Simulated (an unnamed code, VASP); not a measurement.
## NbAl4F3 in VASP and in the unnamed code

```
Al Nb F
1.0
     2.83076   -4.09038   -0.03389
     2.84411    4.09962    0.00963
    -0.90811    0.02940    5.79951
Al Nb F
4 1 3
Cartesian
  3.1147 -2.0344 1.8465
  3.1203 2.0590 1.8845
  1.7257 0.0159 0.5998
  4.5339 0.0202 3.6671
  4.5284 0.0189 0.9945
  0.5093 0.0295 4.5736
  3.8180 1.2400 4.7781
  3.8288 -1.1843 4.7927
```

Change from the starting cell: cell x1, atoms moved at random (sigma 0.15 Å) and cell strained at random (1.5 %), then relaxed without symmetry.

Alike in both runs: functional PBE; k mesh 6 × 6 × 4; occupations gaussian, width 0.2 eV; no spin polarisation.

The unnamed code relaxed the structure, and its values are those at the end. VASP's run is a single point on that final structure, the one shown.

|  | VASP | unnamed code |
| --- | --- | --- |
| version | VASP 6.6.1 | unnamed code |
| potentials or method | VASP PAW PBE potentials, release 64 (Al, Nb_sv, F) | scalar-relativistic, plane waves, PAW |
| plane-wave cutoff (eV) | 520 | 420 |
| valence electrons in the cell | 46 | 46 |

The unnamed code gave:

| Property | Result |
| --- | --- |
| gap on the k mesh at the Fermi level (eV) | none |
| pressure (GPa) | 0.1 |
| rms of the force components (eV/Å) | 0.001 |

Task: Estimate VASP's values.

Result: gap on the k mesh at the Fermi level (eV): none; pressure (GPa): 0.0; rms of the force components (eV/Å): 0.026.

A gap of «none» marks a metal or a gap that the smearing closes.

Run times:

|  | VASP | unnamed code |
| --- | --- | --- |
| wall time | not given | 288 s |
| run on | 1 core | 1 thread |
| processor | Intel Xeon Platinum 8488C (Sapphire Rapids) | Arm Neoverse V1 |
| launch command | `mpirun -np 1 vasp_std > vasp.out` | `dft run input.yaml --threads 1 --pin off --max-ram 2560MiB --backend cpu --events-out ev --progress --plain --runs-dir out` |

Each run was timed once on a shared host, so it is rough. The unnamed code's time covers its whole relaxation, of 9 steps. The unnamed code was a development build. These times show the scale of the cost.
